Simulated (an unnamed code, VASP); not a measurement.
**Two plane-wave programs on MgH2Ir2**

```
Mg H Ir
1.0
     3.37500    0.00000    0.00000
    -1.68750    2.92283    0.00000
     0.00000    0.00000    6.91913
Mg H Ir
1 2 2
Direct
  0.00000 0.00000 0.50000
  0.33333 0.66667 0.00000
  0.66667 0.33333 0.00000
  0.00000 0.00000 0.79815
  0.00000 0.00000 0.20185
```

Alike in both runs: task relaxation of cell and atoms; functional PBE; k mesh 6 × 6 × 4; occupations gaussian, width 0.1 eV; no spin polarisation.

|  | VASP | unnamed code |
| --- | --- | --- |
| version | VASP 6.6.1 | unnamed code |
| potentials or method | VASP PAW PBE potentials, release 64 (Mg, H, Ir), cutoff 600 eV | scalar-relativistic, plane waves, PAW |
| valence electrons in the cell | 22 | 46 |

VASP gave:

| Item | Value |
| --- | --- |
| gap on the k mesh at the Fermi level, each at its own relaxed structure (eV) | none |
| relaxed volume (Å³/atom) | 10.98 |
| relaxed length of the cell vector where the two differ most in proportion (Å) | 2.818 |

Which values does the unnamed code return?

gap on the k mesh at the Fermi level, each at its own relaxed structure (eV): none; relaxed volume (Å³/atom): 10.96; relaxed length of the cell vector where the two differ most in proportion (Å): 2.815.

A gap of «none» marks a metal or a gap that the smearing closes. VASP's potentials hold 22 valence electrons a cell and the unnamed code's 46, so a difference there can come from the potentials and not from the codes.

Neither program's run includes spin-orbit coupling. Noted on VASP's run: the volume moved by over 15 %.

Cost of the runs:

- unnamed code: 25 s of wall time on 1 thread of an Arm Neoverse V1, started by `dft run input.yaml --threads 1 --pin off --max-ram 2560MiB --backend cpu --events-out ev --progress --plain --runs-dir out`.

Each time is that of a single run on a shared host, so it is rough. The unnamed code's time covers its whole relaxation, of 10 steps. The unnamed code was a development build. These times show the scale of the cost.
